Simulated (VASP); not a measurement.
# Sn3As (Pm-3n) in VASP: single point with PBE

Aim: the single point of Sn3As with PBE.

All numbers are computed with VASP 6.6.1; they aren't measurements. Logs are shortened: lines on timing, memory, paths and dates and some standing lists are left out, and cuts for length are marked.

## (1) The cell of the first run

It takes space group Pm-3n (No. 223, cubic). Conventional cell: a = 5.935 Å, b = 5.935 Å, c = 5.935 Å, α = 90.00°, β = 90.00°, γ = 90.00°. Sn (site symmetry -4m2) has 10 Sn at 2.97 to 3.63 Å and 4 As at 3.32 Å within 3.9 Å. Within 4.4 Å of As (site symmetry m-3) lie 12 Sn at 3.32 Å.

The cell was generated, and may not be a known phase.

## (2) Single point, PBE

INCAR reads:

```
SYSTEM = Sn3As
PREC = Accurate ; ENCUT = 500
EDIFF = 1E-6 ; ISMEAR = 0
SIGMA = 0.2 ; LREAL = .False.
LASPH = .True. ; NELM = 120
ALGO = Normal ; ISIF = 2
LWAVE = .False. ; LCHARG = .False.
GGA = PE ; NBANDS = 57
GGA_COMPAT = .False.
```

KPOINTS reads:

```
Automatic mesh
0
Gamma
  3 3 3
  0 0 0
```

POSCAR reads:

```
Sn3As
1.0
    5.9346933063      0.0000000000      0.0000000000
    0.0000000000      5.9346933063      0.0000000000
    0.0000000000      0.0000000000      5.9346933063
Sn As
6 2
Direct
    0.2500000000      0.0000000000      0.5000000000
    0.5000000000      0.7500000000      0.0000000000
    0.7500000000      0.0000000000      0.5000000000
    0.5000000000      0.2500000000      0.0000000000
    0.0000000000      0.5000000000      0.7500000000
    0.0000000000      0.5000000000      0.2500000000
    0.0000000000      0.0000000000      0.0000000000
    0.5000000000      0.5000000000      0.5000000000
```

Potentials or basis: VASP PAW PBE potentials, release 64 (Sn_d, As).

Command:

```sh
cat potpaw_PBE.64/Sn_d/POTCAR potpaw_PBE.64/As/POTCAR > POTCAR
mpirun -np 1 vasp_std > vasp.out
```

OUTCAR:

```text
SYSTEM = Sn3As
   PREC = Accurate
   ENCUT = 500
   EDIFF = 1E-6
   ISMEAR = 0
   LREAL = .False.
   LASPH = .True.
   NELM = 120
   ISIF = 2
   GGA = PE

 ion  position               nearest neighbor table
   1  0.250  0.000  0.500-   3 2.97   3 2.97   8 3.32   7 3.32   8 3.32   7 3.32   4 3.63   2 3.63
                             4 3.63   5 3.63   5 3.63   6 3.63   6 3.63   2 3.63
   2  0.500  0.750  0.000-   4 2.97   4 2.97   8 3.32   8 3.32   7 3.32   7 3.32   1 3.63   1 3.63
                             3 3.63   5 3.63   6 3.63   5 3.63   6 3.63   3 3.63
   3  0.750  0.000  0.500-   1 2.97   1 2.97   8 3.32   7 3.32   8 3.32   7 3.32   4 3.63   2 3.63
                             4 3.63   5 3.63   5 3.63   6 3.63   6 3.63   2 3.63
   4  0.500  0.250  0.000-   2 2.97   2 2.97   8 3.32   8 3.32   7 3.32   7 3.32   3 3.63   1 3.63
                             3 3.63   5 3.63   6 3.63   5 3.63   6 3.63   1 3.63
   5  0.000  0.500  0.750-   6 2.97   6 2.97   8 3.32   7 3.32   7 3.32   8 3.32   3 3.63   4 3.63
                             1 3.63   3 3.63   1 3.63   2 3.63   4 3.63   2 3.63
   6  0.000  0.500  0.250-   5 2.97   5 2.97   8 3.32   7 3.32   7 3.32   8 3.32   3 3.63   4 3.63
                             1 3.63   3 3.63   1 3.63   2 3.63   4 3.63   2 3.63
   7  0.000  0.000  0.000-   1 3.32   2 3.32   3 3.32   4 3.32   5 3.32   6 3.32   1 3.32   3 3.32
                             5 3.32   6 3.32   2 3.32   4 3.32
   8  0.500  0.500  0.500-   1 3.32   2 3.32   3 3.32   4 3.32   5 3.32   6 3.32   2 3.32   4 3.32
                             1 3.32   3 3.32   5 3.32   6 3.32

  LATTYP: Found a simple cubic cell.
 ALAT       =     5.9346933063

  Lattice vectors:

 A1 = (   5.9346933063,   0.0000000000,   0.0000000000)
 A2 = (   0.0000000000,   5.9346933063,   0.0000000000)
 A3 = (   0.0000000000,   0.0000000000,   5.9346933063)

Analysis of symmetry for initial positions (statically):
=====================================================================
 Subroutine PRICEL returns:
 Original cell was already a primitive cell.

 Routine SETGRP: Setting up the symmetry group for a
 simple cubic supercell.

 Subroutine GETGRP returns: Found 48 space group operations
 (whereof 24 operations were pure point group operations)
 out of a pool of 48 trial point group operations.

The static configuration has the point symmetry T_h .
 The point group associated with its full space group is O_h .

Analysis of symmetry for dynamics (positions and initial velocities):
=====================================================================
 Subroutine PRICEL returns:
 Original cell was already a primitive cell.

 Routine SETGRP: Setting up the symmetry group for a
 simple cubic supercell.

 Subroutine GETGRP returns: Found 48 space group operations
 (whereof 24 operations were pure point group operations)
 out of a pool of 48 trial point group operations.

The dynamic configuration has the point symmetry T_h .
 The point group associated with its full space group is O_h .

 Subroutine INISYM returns: Found 48 space group operations
 (whereof 24 operations are pure point group operations),
 and found     1 'primitive' translations

----------------------------------------------------------------------------------------

                                     Primitive cell

  volume of cell :     209.0234

  direct lattice vectors                    reciprocal lattice vectors
     5.934693306  0.000000000  0.000000000     0.168500704  0.000000000  0.000000000
     0.000000000  5.934693306  0.000000000     0.000000000  0.168500704  0.000000000
     0.000000000  0.000000000  5.934693306     0.000000000  0.000000000  0.168500704

  length of vectors
     5.934693306  5.934693306  5.934693306     0.168500704  0.168500704  0.168500704

  position of ions in fractional coordinates (direct lattice)
     0.250000000  0.000000000  0.500000000
     0.500000000  0.750000000  0.000000000
     0.750000000  0.000000000  0.500000000
     0.500000000  0.250000000  0.000000000
     0.000000000  0.500000000  0.750000000
     0.000000000  0.500000000  0.250000000
     0.000000000  0.000000000  0.000000000
     0.500000000  0.500000000  0.500000000

  ion indices of the primitive-cell ions
   primitive index   ion index
                 1           1
                 2           2
                 3           3
                 4           4
                 5           5
                 6           6
                 7           7
                 8           8

----------------------------------------------------------------------------------------

 KPOINTS: Automatic mesh

Automatic generation of k-mesh.
 Grid dimensions read from file:
 generate k-points for:    3    3    3

 Generating k-lattice:

  Cartesian coordinates                     Fractional coordinates (reciprocal lattice)
     0.056166901  0.000000000  0.000000000     0.333333333  0.000000000  0.000000000
     0.000000000  0.056166901  0.000000000     0.000000000  0.333333333  0.000000000
     0.000000000  0.000000000  0.056166901     0.000000000  0.000000000  0.333333333

  Length of vectors
     0.056166901  0.056166901  0.056166901

  Shift w.r.t. Gamma in fractional coordinates (k-lattice)
     0.000000000  0.000000000  0.000000000

 Subroutine IBZKPT returns following result:
 ===========================================

 Found      4 irreducible k-points:

 Following reciprocal coordinates:
            Coordinates               Weight
  0.000000  0.000000  0.000000      1.000000
  0.333333  0.000000  0.000000      6.000000
  0.333333  0.333333  0.000000     12.000000
  0.333333  0.333333  0.333333      8.000000
   k-points           NKPTS =      4   k-points in BZ     NKDIM =      4   number of bands    NBANDS=     57
   number of dos      NEDOS =    301   number of ions     NIONS =      8
   total plane-waves  NPLWV = 110592
   dimension x,y,z NGX =    48 NGY =   48 NGZ =   48
   dimension x,y,z NGXF=    96 NGYF=   96 NGZF=   96
   ions per type =               6   2
   NGX,Y,Z   is equivalent  to a cutoff of  13.45, 13.45, 13.45 a.u.
   NGXF,Y,Z  is equivalent  to a cutoff of  26.89, 26.89, 26.89 a.u.
 SYSTEM =  Sn3As
   PREC   = accura    normal or accurate (medium, high low for compatibility)
   ISTART =      0    job   : 0-new  1-cont  2-samecut
   ICHARG =      2    charge: 1-file 2-atom 10-const
   ISPIN  =      1    spin polarized calculation?
   LNONCOLLINEAR =      F non collinear calculations
   LSORBIT =      F    spin-orbit coupling
   LASPH  =      T    aspherical Exc in radial PAW
   ENCUT  =  500.0 eV  36.75 Ry    6.06 a.u.  10.82 10.82 10.82*2*pi/ulx,y,z
   NELM   =    120;   NELMIN=  2; NELMDL= -5     # of ELM steps
   EDIFF  = 0.1E-05   stopping-criterion for ELM
   LREAL  =      F    real-space projection
   EDIFFG = 0.1E-04   stopping-criterion for IOM
   NSW    =      0    number of steps for IOM
   IBRION =     -1    ionic relax: 0-MD 1-quasi-New 2-CG
   NFREE  =      0    steps in history (QN), initial steepest desc. (CG)
   ISIF   =      2    stress and relaxation
   ISYM   =      2    0-nonsym 1-usesym 2-fastsym
   POTIM  = 0.5000    time-step for ionic-motion
   TEBEG  =    0.0;   TEEND  =   0.0 temperature during run
   PSTRESS=    0.0 pullay stress
   NELECT =      94.0000    total number of electrons
   NUPDOWN=      -1.0000    fix difference up-down
   EMIN   =  10.00;   EMAX   =-10.00  energy-range for DOS
   EFERMI =   0.00;   METHOD = LEGACY
   ISMEAR =     0;   SIGMA  =   0.20  broadening in eV -4-tet -1-fermi 0-gaus
   EFERMI_NEDOS =   21; number of points for ismear=-14 and -15
   IALGO  =     38    algorithm
   IMIX   =      4    mixing-type and parameters
     AMIX     =   0.40;   BMIX     =  1.00
     AMIX_MAG =   1.60;   BMIX_MAG =  1.00
  volume/ion in A,a.u.               =      26.13       176.32
  Fermi-wavevector in a.u.,A,eV,Ry     =   1.254255  2.370198 21.404081  1.573156
  Thomas-Fermi vector in A             =   2.388069
   LORBIT       =      0    0 simple, 1 ext, 2 COOP (PROOUT), +10 PAW based schemes
   GGA     = PE    functional components
   LHFCALC =     F    Hartree Fock is set to
   AEXX    =    0.0000 exact exchange contribution
   IVDW    =     0    specifies the selected vdW correction
   LEPSILON=     F    determine dielectric tensor
   LRPA    =     F    only Hartree local field effects (RPA)
 non-spin polarized calculation
 Gauss-broadening in eV      SIGMA  =   0.20
  energy-cutoff  :      500.00
  volume of cell :      209.02
 maximum number of plane-waves:      5377
 NGX is ok and might be reduce to    48

 number of electron      93.9999948 magnetization

 Free energy of the ion-electron system (eV)
  ---------------------------------------------------
  ext. energy  EPLUGINS =         0.00000000
  ---------------------------------------------------
  free energy    TOTEN  =       -30.81610503 eV

  energy without entropy =      -30.71797331  energy(sigma->0) =      -30.76703917

 E-fermi :   7.4411     XC(G=0): -10.2627

 val. band max:        7.2670898880   @ k =   0.3333   0.0000   0.0000
 cond. band min:       7.5176241115   @ k =   0.3333   0.0000   0.0000
 fundamental gap:      0.2505342235
 Fermi energy:         7.4410522832

 k-point     1 :       0.0000    0.0000    0.0000
  band No.  band energies     occupation
      1     -14.4777      2.00000
      2     -14.4670      2.00000
      3     -14.4670      2.00000
      4     -14.3361      2.00000
      5     -14.3361      2.00000
      6     -14.3361      2.00000
[... 49 lines left out ...]
     56       9.9586      0.00000
     57      11.9737      0.00000

 k-point     2 :       0.3333    0.0000    0.0000
  band No.  band energies     occupation
      1     -14.4725      2.00000
      2     -14.4687      2.00000
      3     -14.3617      2.00000
      4     -14.3303      2.00000
      5     -14.3205      2.00000
      6     -14.3205      2.00000
[... 49 lines left out ...]
     56      11.3498      0.00000
     57      11.3498      0.00000

 k-point     3 :       0.3333    0.3333    0.0000
  band No.  band energies     occupation
      1     -14.4705      2.00000
      2     -14.3657      2.00000
      3     -14.3587      2.00000
      4     -14.3198      2.00000
      5     -14.3172      2.00000
      6     -14.2928      2.00000
[... 49 lines left out ...]
     56      10.4019      0.00000
     57      10.7974      0.00000

 k-point     4 :       0.3333    0.3333    0.3333
  band No.  band energies     occupation
      1     -14.3658      2.00000
      2     -14.3606      2.00000
      3     -14.3606      2.00000
      4     -14.2965      2.00000
      5     -14.2872      2.00000
      6     -14.2872      2.00000
[... 49 lines left out ...]
     56      10.3331      0.00000
     57      10.4584      0.00000

------------------------ aborting loop because EDIFF is reached ----------------------------------------

  FORCE on cell =-STRESS in cart. coord.  units (eV):
  Direction    XX          YY          ZZ          XY          YZ          ZX
  --------------------------------------------------------------------------------------
  -------------------------------------------------------------------------------------
  Total       -0.4346489     -0.4346489     -0.4346489      0.0000000      0.0000000     -0.0000000
  in kB       -3.3316116     -3.3316116     -3.3316116      0.0000000      0.0000000     -0.0000000
  external PRESSURE =      -3.3316116 kB  Pullay stress =       0.0000000 kB

 VOLUME and BASIS-vectors are now :
 -----------------------------------------------------------------------------
  energy-cutoff  :      500.00
  volume of cell :      209.02
      direct lattice vectors                 reciprocal lattice vectors
     5.934693306  0.000000000  0.000000000     0.168500704  0.000000000  0.000000000
     0.000000000  5.934693306  0.000000000     0.000000000  0.168500704  0.000000000
     0.000000000  0.000000000  5.934693306     0.000000000  0.000000000  0.168500704

 POSITION                                       TOTAL-FORCE (eV/Angst)
 -----------------------------------------------------------------------------------
      1.48367      0.00000      2.96735        -0.000000     -0.000000     -0.000000
      2.96735      4.45102      0.00000         0.000000     -0.000000     -0.000000
      4.45102      0.00000      2.96735         0.000000      0.000000      0.000000
      2.96735      1.48367      0.00000        -0.000000      0.000000      0.000000
      0.00000      2.96735      4.45102         0.000000     -0.000000     -0.000000
      0.00000      2.96735      1.48367        -0.000000     -0.000000      0.000000
      0.00000      0.00000      0.00000        -0.000000      0.000000      0.000000
      2.96735      2.96735      2.96735        -0.000000      0.000000      0.000000
 -----------------------------------------------------------------------------------
    total drift:                                0.000000     -0.000000      0.000000

  FREE ENERGIE OF THE ION-ELECTRON SYSTEM (eV)
  ---------------------------------------------------
  free  energy   TOTEN  =       -30.8161050312 eV

  energy  without entropy=      -30.7179733096  energy(sigma->0) =      -30.76703917
```

Run time: 45 s. Hardware: 1 thread of Intel Xeon (Emerald Rapids), shared host; peak memory 0.33 GiB.

What came out:

```
Free energy            : -30.8161 eV
Pressure               : -0.3 GPa
Band gap on the k mesh : zero (bands 47 and 48 overlap by 0.49 eV)
```

Levels at points of the mesh, in eV from the Fermi level:
```tsv
k point	band 44	band 45	band 46	band 47	band 48	band 49	band 50	band 51
(0.00, 0.00, 0.00)	-2.49	-2.49	-2.49	-1.06	-0.39	-0.39	-0.39	1.39
```

Caveat: spin-orbit coupling is left out, which moves the levels of the heavy elements.

The gap in the log of VASP goes by the Fermi energy; the results here count the filled bands.